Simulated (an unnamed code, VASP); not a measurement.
One calculation of LiH, two programs

```xyz
2
Lattice="2.5093 0.0000 0.0000 0.0000 2.5093 0.0000 0.0000 0.0000 2.5093" Properties=species:S:1:pos:R:3 pbc="T T T"
Li    0.0000    0.0000    0.0000
H     1.2546    1.2546    1.2546
```

Alike in both runs: functional PBE; k mesh 10 × 10 × 10; occupations gaussian, width 0.02 eV; no spin polarisation.

The unnamed code relaxed the structure, and its values are those at the end. VASP's run is a single point on that final structure, the one shown.

|  | VASP | unnamed code |
| --- | --- | --- |
| version | VASP 6.6.1 | unnamed code |
| potentials or method | VASP PAW PBE potentials, release 64 (Li_sv, H), cutoff 750 eV | scalar-relativistic, plane waves, PAW |
| valence electrons in the cell | 4 | 4 |

The unnamed code gave:

```
gap on the k mesh at the Fermi level (eV) : 0.71
pressure (GPa)                            : -0.1
```

**Question.** Estimate VASP's values.

**Answer.** gap on the k mesh at the Fermi level (eV): 0.72; pressure (GPa): -0.2.

The functional is the same, so the differences come from potentials, cutoffs and numerics.

Run times:

- unnamed code: 6.5 s of wall time on 1 thread of an Arm Neoverse V1, started by `dft run input.yaml --threads 1 --pin off --max-ram 2560MiB --backend cpu --events-out ev --progress --plain --runs-dir out`.

Each run was timed once on a shared host, so it is rough. The unnamed code's time covers its whole relaxation, of 5 steps. The unnamed code was a development build.
